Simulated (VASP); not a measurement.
Wanted: the native input for a VASP 6.6.1 run.

- Task: single point
- Functional: PBE
- Potentials or basis: VASP PAW PBE potentials, release 64 (Fr_sv, Cl)
- Cutoff: 500 eV
- k mesh: 4 × 4 × 4
- Occupations: gaussian, width 0.05 eV
- Spin: no spin polarisation
- Dipole correction: no
- Further INCAR settings: ALGO = Normal; EDIFF = 1e-06; NBANDS = 15

The structure of FrCl lies in POSCAR:

```
FrCl
1.0
    4.6473143418      0.0000000000      0.0000000000
    0.0000000000      4.6473143418      0.0000000000
    0.0000000000      0.0000000000      4.6473143418
Fr Cl
1 1
Direct
    0.0000000000      0.0000000000      0.0000000000
    0.5000000000      0.5000000000      0.5000000000
```

One way to write it, as run:

INCAR

```
SYSTEM = FrCl
ALGO     = Normal         ! electronic algorithm
EDIFF    = 1E-6           ! SCF threshold, eV
ENCUT    = 500            ! plane-wave cutoff, eV
GGA      = PE             ! functional
GGA_COMPAT= .False.      
ISIF     = 2              ! what is computed and relaxed
ISMEAR   = 0              ! smearing method
LASPH    = .True.         ! aspherical terms in the spheres
LCHARG   = .True.         ! write CHGCAR
LELF     = .True.         ! ELF
LREAL    = .False.        ! projectors in reciprocal space
LVHAR    = .True.       
LWAVE    = .False.        ! write WAVECAR
NBANDS   = 15             ! bands
NELM     = 120            ! most SCF steps
PREC     = Accurate       ! precision mode
SIGMA    = 0.05           ! smearing width, eV
```

KPOINTS

```
k-points
0
Gamma
  4 4 4
  0 0 0
```

Potentials or basis: VASP PAW PBE potentials, release 64 (Fr_sv, Cl).

Command:

```sh
$ cat potpaw_PBE.64/Fr_sv/POTCAR potpaw_PBE.64/Cl/POTCAR > POTCAR
$ mpirun -np 1 vasp_std > vasp.out
```

It gave:

```json
{
  "Pressure": "-1.8 GPa",
  "Band gap on the k mesh": "3.63 eV"
}
```

Caveat: spin-orbit coupling is left out, which moves the levels of the heavy elements.

It took 26 s on 1 thread of Intel Xeon 8259CL, on a shared host, peak memory 0.21 GiB.
